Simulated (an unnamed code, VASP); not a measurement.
# One calculation of HfSiO4, two programs

```
Hf Si O
1.0
     5.85313   -0.03635   -0.03519
    -2.95805    5.10068   -0.02396
    -0.05733   -0.07818    9.48765
Hf Si O
2 2 8
Cartesian
  -0.3165 3.5062 3.9661
  2.8623 1.6184 8.9668
  -0.0581 3.4764 0.8181
  3.3422 1.8528 5.2514
  -0.1299 3.1834 2.2167
  3.0922 1.5735 6.8177
  -0.1528 4.6954 0.0227
  1.4423 2.3610 4.7485
  -1.4828 2.5155 0.1399
  3.0674 -0.0162 4.7135
  1.0808 2.7099 0.1048
  4.3654 2.5577 4.5734
```

Change from the starting cell: cell x1, atoms moved at random (sigma 0.15 Å) and cell strained at random (1.5 %), then relaxed without symmetry.

Alike in both runs: task relaxation of cell and atoms; functional PBE; k mesh 3 × 3 × 2; occupations gaussian, width 0.1 eV; no spin polarisation.

```csv
,VASP,unnamed code
version,VASP 6.6.1,unnamed code
potentials or method,"VASP PAW PBE potentials, release 64 (Hf_pv, Si, O)","scalar-relativistic, plane waves, PAW"
plane-wave cutoff (eV),600,420
valence electrons in the cell,76,108
```

VASP gave:

| Item | Value |
| --- | --- |
| gap on the k mesh at the Fermi level, each at its own relaxed structure (eV) | 4.80 |
| relaxed volume (Å³/atom) | 23.25 |
| relaxed length of the cell vector where the two differ most in proportion (Å) | 5.822 |

Q: Which values does the unnamed code return?

A: gap on the k mesh at the Fermi level, each at its own relaxed structure (eV): 4.77; relaxed volume (Å³/atom): 23.47; relaxed length of the cell vector where the two differ most in proportion (Å): 5.843.

VASP's potentials hold 76 valence electrons a cell and the unnamed code's 108, so a difference there can come from the potentials and not from the codes.

Neither program's run includes spin-orbit coupling.

Run times:

|  | VASP | unnamed code |
| --- | --- | --- |
| wall time | not given | 292 s |
| run on | 1 core | 1 thread |
| processor | Intel Xeon 6975P-C (Granite Rapids) | Intel Xeon at 2.5 GHz (Skylake/Cascade Lake) |
| launch command | `mpirun -np 1 vasp_std > vasp.out` | `dft run input.yaml --threads 1 --pin off --max-ram 2560MiB --backend cpu --events-out ev --progress --plain --runs-dir out` |

Each run was timed once on a host shared with other jobs, which can slow it. The unnamed code's time covers its whole relaxation, of 7 steps. The unnamed code was a development build. These times show the scale of the cost.
